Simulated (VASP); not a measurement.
# Li3ZrO in VASP: further runs

Li3ZrO is run at these levels: PBE; tasks: single point, relaxation of cell and atoms.

All numbers are computed with VASP 6.6.1; they aren't measurements. Logs are shortened: lines on timing, memory, paths and dates and some standing lists are left out, and cuts for length are marked.

### Step 1. The cell of the first run

The structure is orthorhombic, space group Amm2 (No. 38). The conventional cell has a = 8.887 Å, b = 4.646 Å, c = 3.673 Å, α = 90.00°, β = 90.00°, γ = 90.00°. Li (site symmetry m) has 1 O at 1.77 Å within 2.4 Å. Within 2.4 Å of Li (site symmetry mm2) lie 4 O at 1.84 to 2.32 Å. Within 3.9 Å of Zr (site symmetry mm2) lie 6 Zr at 2.96 to 3.67 Å and 8 Li at 3.24 to 3.54 Å. O (site symmetry mm2) has 6 Li at 1.77 to 2.32 Å within 2.4 Å.

The cell was generated, and may not be a known phase.

### Step 2. Single point, PBE

The input, INCAR:

```
  ALGO = Normal
  EDIFF = 1E-6
  ENCUT = 750
  GGA = PE
  GGA_COMPAT = F
  ISIF = 2
  ISMEAR = 0
  LASPH = T
  LCHARG = F
  LREAL = F
  LWAVE = F
  NBANDS = 22
  NELM = 120
  PREC = Accurate
  SIGMA = 0.2
```

The input, KPOINTS:

```
k-points
0
Gamma
  3 5 5
```

The input, POSCAR:

```
Li3ZrO
1.0
    8.8872336601      0.0000000000      0.0000000000
    0.0000000000      2.3230769706      1.8364611066
    0.0000000000     -2.3230769706      1.8364611066
Li Zr O
3 1 1
Direct
    0.8006512617      0.6344336177      0.6344336177
    0.1993487383      0.6344336177      0.6344336177
    0.0000000000      1.1356912182      1.1356912182
    0.5000000000      0.1338169785      0.1338169785
    0.0000000000      0.6356953278      0.6356953278
```

Potentials or basis: VASP PAW PBE potentials, release 64 (Li_sv, Zr_sv, O).

Launch:

```bash
> cat potpaw_PBE.64/Li_sv/POTCAR potpaw_PBE.64/Zr_sv/POTCAR potpaw_PBE.64/O/POTCAR > POTCAR
> mpirun -np 1 vasp_std > vasp.out
```

OUTCAR:

```text
EDIFF = 1E-6
   ENCUT = 750
   GGA = PE
   ISIF = 2
   ISMEAR = 0
   LASPH = T
   LREAL = F
   NELM = 120
   PREC = Accurate

 ion  position               nearest neighbor table
   1  0.801  0.634  0.634-   5 1.77   3 2.55   3 2.56   4 3.24   4 3.24
   2  0.199  0.634  0.634-   5 1.77   3 2.55   3 2.56   4 3.24   4 3.24
   3  0.000  0.136  0.136-   5 1.84   5 1.84   2 2.55   1 2.55   1 2.56   2 2.56
   4  0.500  0.134  0.134-   1 3.24   2 3.24   1 3.24   2 3.24
   5  0.000  0.636  0.636-   1 1.77   2 1.77   3 1.84   3 1.84

  LATTYP: Found a base centered orthorhombic cell.
 ALAT       =     3.6729222132
 B/A-ratio  =     1.2649747725
 C/A-ratio  =     2.4196629126

  Lattice vectors:

 A1 = (   0.0000000000,   2.3230769706,   1.8364611066)
 A2 = (   0.0000000000,  -2.3230769706,   1.8364611066)
 A3 = (   8.8872336601,   0.0000000000,   0.0000000000)

Analysis of symmetry for initial positions (statically):
=====================================================================
 Subroutine PRICEL returns:
 Original cell was already a primitive cell.

 Routine SETGRP: Setting up the symmetry group for a
 base centered orthorhombic supercell.

 Subroutine GETGRP returns: Found  4 space group operations
 (whereof  4 operations were pure point group operations)
 out of a pool of  8 trial point group operations.

The static configuration has the point symmetry C_2v.

Analysis of symmetry for dynamics (positions and initial velocities):
=====================================================================
 Subroutine PRICEL returns:
 Original cell was already a primitive cell.

 Routine SETGRP: Setting up the symmetry group for a
 base centered orthorhombic supercell.

 Subroutine GETGRP returns: Found  4 space group operations
 (whereof  4 operations were pure point group operations)
 out of a pool of  8 trial point group operations.

The dynamic configuration has the point symmetry C_2v.

 Subroutine INISYM returns: Found  4 space group operations
 (whereof  4 operations are pure point group operations),
 and found     1 'primitive' translations

----------------------------------------------------------------------------------------

                                     Primitive cell

  volume of cell :      75.8302

  direct lattice vectors                    reciprocal lattice vectors
     8.887233660  0.000000000  0.000000000     0.112520953  0.000000000  0.000000000
     0.000000000  2.323076971  1.836461107     0.000000000  0.215231784  0.272262777
     0.000000000 -2.323076971  1.836461107     0.000000000 -0.215231784  0.272262777

  length of vectors
     8.887233660  2.961296339  2.961296339     0.112520953  0.347061580  0.347061580

  position of ions in fractional coordinates (direct lattice)
     0.800651262  0.634433618  0.634433618
     0.199348738  0.634433618  0.634433618
     0.000000000  0.135691218  0.135691218
     0.500000000  0.133816979  0.133816979
     0.000000000  0.635695328  0.635695328

  ion indices of the primitive-cell ions
   primitive index   ion index
                 1           1
                 2           2
                 3           3
                 4           4
                 5           5

----------------------------------------------------------------------------------------

 KPOINTS: k-points

Automatic generation of k-mesh.
 Grid dimensions read from file:
 generate k-points for:    3    5    5

 Generating k-lattice:

  Cartesian coordinates                     Fractional coordinates (reciprocal lattice)
     0.037506984  0.000000000  0.000000000     0.333333333  0.000000000  0.000000000
     0.000000000  0.043046357  0.054452555     0.000000000  0.200000000  0.000000000
     0.000000000 -0.043046357  0.054452555     0.000000000  0.000000000  0.200000000

  Length of vectors
     0.037506984  0.069412316  0.069412316

  Shift w.r.t. Gamma in fractional coordinates (k-lattice)
     0.000000000  0.000000000  0.000000000

 Subroutine IBZKPT returns following result:
 ===========================================

 Found     18 irreducible k-points:

 Following reciprocal coordinates:
            Coordinates               Weight
  0.000000  0.000000  0.000000      1.000000
  0.333333  0.000000  0.000000      2.000000
  0.000000  0.200000  0.000000      4.000000
  0.333333  0.200000  0.000000      8.000000
  0.000000  0.400000 -0.000000      4.000000
  0.333333  0.400000 -0.000000      8.000000
[... 10 lines left out ...]
  0.000000 -0.400000  0.400000      2.000000
  0.333333 -0.400000  0.400000      4.000000
   k-points           NKPTS =     18   k-points in BZ     NKDIM =     18   number of bands    NBANDS=     22
   number of dos      NEDOS =    301   number of ions     NIONS =      5
   total plane-waves  NPLWV =  62720
   dimension x,y,z NGX =    80 NGY =   28 NGZ =   28
   dimension x,y,z NGXF=   160 NGYF=   56 NGZF=   56
   ions per type =               3   1   1
   NGX,Y,Z   is equivalent  to a cutoff of  14.96, 15.72, 15.72 a.u.
   NGXF,Y,Z  is equivalent  to a cutoff of  29.93, 31.44, 31.44 a.u.
 SYSTEM =  unknown system
   PREC   = accura    normal or accurate (medium, high low for compatibility)
   ISTART =      0    job   : 0-new  1-cont  2-samecut
   ICHARG =      2    charge: 1-file 2-atom 10-const
   ISPIN  =      1    spin polarized calculation?
   LNONCOLLINEAR =      F non collinear calculations
   LSORBIT =      F    spin-orbit coupling
   LASPH  =      T    aspherical Exc in radial PAW
   ENCUT  =  750.0 eV  55.12 Ry    7.42 a.u.  19.85  6.61  6.61*2*pi/ulx,y,z
   NELM   =    120;   NELMIN=  2; NELMDL= -5     # of ELM steps
   EDIFF  = 0.1E-05   stopping-criterion for ELM
   LREAL  =      F    real-space projection
[... 7 lines left out ...]
   TEBEG  =    0.0;   TEEND  =   0.0 temperature during run
   PSTRESS=    0.0 pullay stress
   NELECT =      27.0000    total number of electrons
   NUPDOWN=      -1.0000    fix difference up-down
   EMIN   =  10.00;   EMAX   =-10.00  energy-range for DOS
   EFERMI =   0.00;   METHOD = LEGACY
   ISMEAR =     0;   SIGMA  =   0.20  broadening in eV -4-tet -1-fermi 0-gaus
   EFERMI_NEDOS =   21; number of points for ismear=-14 and -15
   IALGO  =     38    algorithm
   IMIX   =      4    mixing-type and parameters
     AMIX     =   0.40;   BMIX     =  1.00
     AMIX_MAG =   1.60;   BMIX_MAG =  1.00
  volume/ion in A,a.u.               =      15.17       102.35
  Fermi-wavevector in a.u.,A,eV,Ry     =   1.160332  2.192709 18.318467  1.346369
  Thomas-Fermi vector in A             =   2.296915
   LORBIT       =      0    0 simple, 1 ext, 2 COOP (PROOUT), +10 PAW based schemes
   GGA     = PE    functional components
   LHFCALC =     F    Hartree Fock is set to
   AEXX    =    0.0000 exact exchange contribution
   IVDW    =     0    specifies the selected vdW correction
   LEPSILON=     F    determine dielectric tensor
   LRPA    =     F    only Hartree local field effects (RPA)
 non-spin polarized calculation
 Gauss-broadening in eV      SIGMA  =   0.20
  energy-cutoff  :      750.00
  volume of cell :       75.83
 maximum number of plane-waves:      3557
 NGX is ok and might be reduce to    80
   NGX = 39   NGY = 13   NGZ = 13

 number of electron      27.0000007 magnetization

 Free energy of the ion-electron system (eV)
  ---------------------------------------------------
  ext. energy  EPLUGINS =         0.00000000
  ---------------------------------------------------
  free energy    TOTEN  =       -23.09464183 eV

  energy without entropy =      -23.02794066  energy(sigma->0) =      -23.06129124

 E-fermi :   3.2172     XC(G=0):  -8.9796

 val. band max:        3.2076683933   @ k =   0.0000  -0.4000   0.2000
 cond. band min:       3.2559567025   @ k =   0.0000   0.4000  -0.0000
 fundamental gap:      0.0482883092
 Fermi energy:         3.2172135374

 k-point     1 :       0.0000    0.0000    0.0000
  band No.  band energies     occupation
      1     -45.5947      2.00000
      2     -41.7071      2.00000
      3     -41.7041      2.00000
      4     -40.3046      2.00000
      5     -23.6705      2.00000
      6     -23.1517      2.00000
[... 14 lines left out ...]
     21      13.2074      0.00000
     22      15.0400      0.00000

 k-point     2 :       0.3333    0.0000    0.0000
  band No.  band energies     occupation
      1     -45.5947      2.00000
      2     -41.7071      2.00000
      3     -41.7040      2.00000
      4     -40.3046      2.00000
      5     -23.6705      2.00000
      6     -23.1517      2.00000
[... 14 lines left out ...]
     21      13.8476      0.00000
     22      15.0780      0.00000

 k-point     3 :       0.0000    0.2000    0.0000
  band No.  band energies     occupation
      1     -45.5535      2.00000
      2     -41.7032      2.00000
      3     -41.7007      2.00000
      4     -40.3002      2.00000
      5     -23.6263      2.00000
      6     -23.4299      2.00000
[... 14 lines left out ...]
     21      11.8731      0.00000
     22      12.9877      0.00000

 k-point     4 :       0.3333    0.2000    0.0000
  band No.  band energies     occupation
      1     -45.5535      2.00000
      2     -41.7033      2.00000
      3     -41.7007      2.00000
      4     -40.3002      2.00000
      5     -23.6263      2.00000
      6     -23.4299      2.00000
[... 14 lines left out ...]
     21      11.8286      0.00000
     22      12.6544      0.00000

 k-point     5 :       0.0000    0.4000   -0.0000
  band No.  band energies     occupation
      1     -45.4859      2.00000
      2     -41.6970      2.00000
      3     -41.6952      2.00000
      4     -40.2929      2.00000
      5     -23.9741      2.00000
      6     -23.5538      2.00000
[... 267 lines left out ...]
 k-point    16 :       0.3333    0.4000    0.4000
  band No.  band energies     occupation
      1     -45.3885      2.00000
      2     -41.6893      2.00000
      3     -41.6874      2.00000
      4     -40.2836      2.00000
      5     -23.9394      2.00000
      6     -23.7484      2.00000
[... 14 lines left out ...]
     21      10.6126      0.00000
     22      10.8358      0.00000

 k-point    17 :       0.0000   -0.4000    0.4000
  band No.  band energies     occupation
      1     -45.3915      2.00000
      2     -41.6898      2.00000
      3     -41.6876      2.00000
      4     -40.2841      2.00000
      5     -23.9427      2.00000
      6     -23.7023      2.00000
[... 14 lines left out ...]
     21      10.6106      0.00000
     22      10.9565      0.00000

 k-point    18 :       0.3333   -0.4000    0.4000
  band No.  band energies     occupation
      1     -45.3915      2.00000
      2     -41.6898      2.00000
      3     -41.6876      2.00000
      4     -40.2841      2.00000
      5     -23.9427      2.00000
      6     -23.7023      2.00000
[... 14 lines left out ...]
     21      10.1522      0.00000
     22      11.4722      0.00000

------------------------ aborting loop because EDIFF is reached ----------------------------------------

  FORCE on cell =-STRESS in cart. coord.  units (eV):
  Direction    XX          YY          ZZ          XY          YZ          ZX
  --------------------------------------------------------------------------------------
  -------------------------------------------------------------------------------------
  Total        0.2665299     -0.1167168      0.0165137      0.0000000      0.0000000      0.0000000
  in kB        5.6313779     -2.4660504      0.3489103      0.0000000      0.0000000      0.0000000
  external PRESSURE =       1.1714126 kB  Pullay stress =       0.0000000 kB

 VOLUME and BASIS-vectors are now :
 -----------------------------------------------------------------------------
  energy-cutoff  :      750.00
  volume of cell :       75.83
      direct lattice vectors                 reciprocal lattice vectors
     8.887233660  0.000000000  0.000000000     0.112520953  0.000000000  0.000000000
     0.000000000  2.323076971  1.836461107     0.000000000  0.215231784  0.272262777
     0.000000000 -2.323076971  1.836461107     0.000000000 -0.215231784  0.272262777

 POSITION                                       TOTAL-FORCE (eV/Angst)
 -----------------------------------------------------------------------------------
      7.11557      0.00000      2.33023        -0.038090      0.000000      0.003404
      1.77166      0.00000      2.33023         0.038090      0.000000      0.003404
      0.00000      0.00000      0.49838         0.000000      0.000000     -0.008515
      4.44362      0.00000      0.49150         0.000000      0.000000      0.001830
      0.00000      0.00000      2.33486         0.000000      0.000000     -0.000122
 -----------------------------------------------------------------------------------
    total drift:                                0.000000      0.000000     -0.000324

  FREE ENERGIE OF THE ION-ELECTRON SYSTEM (eV)
  ---------------------------------------------------
  free  energy   TOTEN  =       -23.0946418251 eV

  energy  without entropy=      -23.0279406628  energy(sigma->0) =      -23.06129124
```

Run time: 33 s. Hardware: 1 thread of Intel Xeon 8481C, shared host; peak memory 0.26 GiB.

What came out:

```yaml
Free_energy: -23.0946 eV
Pressure: 0.1 GPa
Largest_force: 0.038 eV/Å
Band_gap_on_the_k_mesh: zero (an odd number of electrons rules out a gap without spin polarisation)
```

Forces in eV/Å, atoms in the order of the input:
```
Li  -0.038  0.000  0.003
Li   0.038  0.000  0.003
Li   0.000  0.000 -0.009
Zr   0.000  0.000  0.002
O    0.000  0.000  0.000
```

Caveat: the k points lie up to 0.44 Å⁻¹ apart, too coarse for converged energies and pressures of a metal.

### Step 3. Relaxation of cell and atoms, PBE

The input, INCAR:

```
PREC     = Accurate       # precision mode
ENCUT    = 750            # plane-wave cutoff, eV
EDIFF    = 1E-7           # SCF threshold, eV
ISMEAR   = 0              # smearing method
SIGMA    = 0.2            # smearing width, eV
LREAL    = F              # projectors in reciprocal space
LASPH    = T              # aspherical terms in the spheres
NELM     = 120            # most SCF steps
ALGO     = Normal         # electronic algorithm
ISIF     = 3              # what is computed and relaxed
LWAVE    = F              # write WAVECAR
LCHARG   = F              # write CHGCAR
GGA      = PE             # functional
IBRION   = 2              # ionic algorithm
NSW      = 36             # ionic steps
EDIFFG   = -0.08          # ionic threshold
GGA_COMPAT= F            
NELMIN   = 4
```

The input, KPOINTS:

```
regular mesh
0
Gamma
  3 3 5
```

The input, POSCAR:

```
Li3ZrO
1.0
    3.8968104000     -4.9179708700      0.0000000000
    3.8968104000      4.9179708700      0.0000000000
    0.0000000000      0.0000000000      3.1141111800
Li Zr O
6 2 2
Direct
    0.0357410000      0.3128620100      0.0000000000
    0.3128620100      0.0357410000      0.0000000000
    0.3637539900      0.6362460100      0.5000000000
    0.6362460100      0.3637539900      0.5000000000
    0.9642590000      0.6871379900      0.0000000000
    0.6871379900      0.9642590000      0.0000000000
    0.0000000000      0.5000000000      0.5000000000
    0.5000000000      0.0000000000      0.5000000000
    0.0000000000      0.0000000000      0.0000000000
    0.5000000000      0.5000000000      0.0000000000
```

Potentials or basis: VASP PAW PBE potentials, release 64 (Li_sv, Zr_sv, O).

Launch:

```bash
> cat potpaw_PBE.64/Li_sv/POTCAR potpaw_PBE.64/Zr_sv/POTCAR potpaw_PBE.64/O/POTCAR > POTCAR
> mpirun -np 1 vasp_std > vasp.out
```

It took 36 min on 1 thread of Oxide Virtual Turin-like, shared host; peak memory 0.31 GiB.

It converged, with:

```yaml
Free_energy: -43.6509 eV
Relaxed_volume: 14.32 Å³/atom
Relaxed_cell: a = 8.345 Å, b = 8.345 Å, c = 2.939 Å, α = 90.00°, β = 90.00°, γ = 135.59°
Space_group_after_relaxing_to_0.1_Å: Cmmm (No. 65)
Energy_gained_by_relaxing: 1928.8 meV/atom
Ionic_steps: 19
Pressure_after_relaxing: 0.1 GPa
Largest_force_after_relaxing: 0.079 eV/Å
Band_gap_on_the_k_mesh: zero (bands 27 and 28 overlap by 0.72 eV)
```

Forces in eV/Å, atoms in the order of the input:
```
Li  -0.049 -0.009  0.000
Li  -0.049  0.009  0.000
Li   0.000  0.079  0.000
Li   0.000 -0.079  0.000
Li   0.049  0.009  0.000
Li   0.049 -0.009  0.000
Zr   0.000  0.000  0.000
Zr   0.000  0.000  0.000
O    0.000  0.000  0.000
O    0.000  0.000  0.000
```

Stress tensor (GPa, compression positive):
```
-0.74  0.00  0.00
 0.00  0.37  0.00
 0.00  0.00  0.71
```

The path:
| step | energy change (eV) | largest force (eV/Å) | pressure (GPa) | volume (Å³) |
| --- | --- | --- | --- | --- |
| 1 | 0.0000 | 5.9542 | 24.96 | 119.36 |
| 2 | -9.3430 | 2.6351 | 6.92 | 154.08 |
| 3 | -10.8668 | 1.7926 | 3.24 | 181.59 |
| 4 | -10.8781 | 1.8697 | 3.37 | 179.04 |
| 5 | -12.5393 | 1.2188 | -1.28 | 197.33 |
| 6 | -13.5640 | 1.1876 | -5.75 | 225.49 |
| 7 | -15.1468 | 1.0629 | -6.59 | 216.30 |
| 8 | -14.4708 | 5.2066 | -2.56 | 178.40 |
| 9 | -16.1747 | 0.8518 | -6.77 | 206.77 |
| 10 | -16.4899 | 1.1110 | -6.24 | 197.81 |
| 11 | -17.4448 | 1.5880 | -0.90 | 170.81 |
| 12 | -17.5053 | 1.7387 | 1.17 | 164.13 |
| 13 | -18.2789 | 1.3613 | 0.80 | 155.04 |
| 14 | -18.5459 | 1.7088 | 1.77 | 145.45 |
| 15 | -18.9742 | 1.1731 | -1.50 | 144.13 |
| 16 | -18.9762 | 1.1538 | -1.32 | 144.24 |
| 17 | -19.2281 | 0.3132 | 1.40 | 140.26 |
| 18 | -19.2290 | 0.2832 | 1.61 | 139.99 |
| 19 | -19.2880 | 0.0790 | 0.11 | 143.23 |

Final structure:
```yaml
crystal:
  lattice:
    - [3.15347, -7.72624, 0.00000]
    - [3.15347, 7.72624, 0.00000]
    - [0.00000, 0.00000, 2.93926]
  atoms:
    - { symbol: Li, position: [0.12229, 0.27386, 0.00000] }
    - { symbol: Li, position: [0.27386, 0.12229, 0.00000] }
    - { symbol: Li, position: [0.42674, 0.57326, 0.50000] }
    - { symbol: Li, position: [0.57326, 0.42674, 0.50000] }
    - { symbol: Li, position: [0.87771, 0.72614, 0.00000] }
    - { symbol: Li, position: [0.72614, 0.87771, 0.00000] }
    - { symbol: Zr, position: [0.00000, 0.50000, 0.50000] }
    - { symbol: Zr, position: [0.50000, 0.00000, 0.50000] }
    - { symbol: O, position: [0.00000, 0.00000, 0.00000] }
    - { symbol: O, position: [0.50000, 0.50000, 0.00000] }
```

Levels at points of the mesh, in eV from the Fermi level:
```tsv
k point	band 25	band 26	band 27	band 28	band 29	band 30
(0.00, 0.00, 0.00)	-1.13	-0.86	-0.28	-0.15	-0.05	0.85
```

Caveat: the k points lie up to 0.43 Å⁻¹ apart in the final cell, too coarse for converged energies and pressures of a metal; the volume moved by over 15 % at a fixed basis, so the end points are rough; the relaxation stopped at a loose force limit of 0.08 eV/Å, so its end isn't a converged minimum.

The gap in the log of VASP goes by the Fermi energy; the results here count the filled bands.